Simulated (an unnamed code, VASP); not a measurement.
## TiGe2Se3: VASP beside the unnamed code

Contents of INCAR:

```
SYSTEM = TiGe2Se3
PREC = Accurate
ENCUT = 520
EDIFF = 1E-6
ISMEAR = 0
SIGMA = 0.1
LREAL = .FALSE.
LASPH = .TRUE.
NELM = 150
ALGO = Normal
ISIF = 2
LWAVE = .FALSE.
LCHARG = .FALSE.
ISPIN = 2
MAGMOM = 1 0 0 0 0 0
LORBIT = 11
LMAXMIX = 4
GGA = PE
NBANDS = 42
```

Contents of KPOINTS:

```
Automatic mesh
0
G
  6 6 4
  0 0 0
```

Contents of POSCAR:

```
TiGe2Se3
1.0
    4.8310792800      0.0000000000      0.0000000000
   -2.4155396400      4.1838373900      0.0000000000
    0.0000000000      0.0000000000      6.0497301500
Ti Ge Se
1 2 3
Direct
    0.0000000000      0.0000000000      0.5000000000
    0.3333333300      0.6666666700      0.2191410100
    0.6666666700      0.3333333300      0.7808589900
    0.3333333300      0.6666666700      0.7237790200
    0.6666666700      0.3333333300      0.2762209800
    0.0000000000      0.0000000000      0.0000000000
```

Input for the unnamed code:

```yaml
crystal:
  lattice:
    - [4.83107928, 0.0, 0.0]
    - [-2.41553964, 4.18383739, 0.0]
    - [0.0, 0.0, 6.04973015]
  atoms:
    - { symbol: Ti, position: [0.0, 0.0, 0.5], spin: 1.0 }
    - { symbol: Ge, position: [0.33333333, 0.66666667, 0.21914101] }
    - { symbol: Ge, position: [0.66666667, 0.33333333, 0.78085899] }
    - { symbol: Se, position: [0.33333333, 0.66666667, 0.72377902] }
    - { symbol: Se, position: [0.66666667, 0.33333333, 0.27622098] }
    - { symbol: Se, position: [0.0, 0.0, 0.0] }
basis:
  ecutwfc: 420
kpoints:
  mp_grid: { grid: [6, 6, 4] }
hamiltonian:
  xc: pbe
scf:
  occupations: { method: gaussian, width: 0.1 }
  lower_state_search: "off"
output:
  forces: true
  stress: true
  eigenvalues: true
  populations: true
magnetization:
  spin_polarized: true
```

Change from the starting cell: species swapped into the Sn2Pd3Au type (P-3m1, No. 164).

Alike in both runs: task single point; functional PBE; k mesh 6 × 6 × 4; occupations gaussian, width 0.1 eV; collinear spin.

```csv
,VASP,unnamed code
version,VASP 6.6.1,unnamed code
potentials or method,"VASP PAW PBE potentials, release 64 (Ti_sv, Ge_d, Se)","scalar-relativistic, plane waves, PAW"
plane-wave cutoff (eV),520,420
valence electrons in the cell,58,88
```

The unnamed code gave:

| Quantity | Value |
| --- | --- |
| gap on the k mesh at the Fermi level (eV) | none |
| pressure (GPa) | -0.3 |
| traceless stress, the component that is largest in VASP (GPa) | -4.60 |
| rms of the force components (eV/Å) | 0.561 |
| net moment per atom (μB) | 0.31 |
| size of the moment on the site where the two differ most (μB) | 1.40 |

Question: What did VASP give for the same quantities?

Answer: gap on the k mesh at the Fermi level (eV): none; pressure (GPa): -1.9; traceless stress, the component that is largest in VASP (GPa): -6.67; rms of the force components (eV/Å): 0.609; net moment per atom (μB): 0.00; size of the moment on the site where the two differ most (μB): 0.00.

The net moments are unlike, so the other rows may belong to different states. Site moments also hang on the region over which each program counts them. Atom by atom the forces differ by 0.060 eV/Å (rms over components). A gap of «none» marks a metal or a gap that the smearing closes. VASP's potentials hold 58 valence electrons a cell and the unnamed code's 88, so a difference there can come from the potentials and not from the codes.

Run times:

|  | VASP | unnamed code |
| --- | --- | --- |
| wall time | not given | 40 s |
| run on | 1 core | 1 thread |
| processor | AMD EPYC 7R13 | Arm Neoverse V2 |
| launch command | `mpirun -np 1 vasp_std > vasp.out` | `dft run input.yaml --threads 1 --pin off --max-ram 2560MiB --backend cpu --events-out ev --progress --plain --runs-dir out` |

Each time is that of a single run on a host shared with other jobs, which can slow it. A run may also have computed things that aren't shown. The unnamed code was a development build. These times show the scale of the cost.
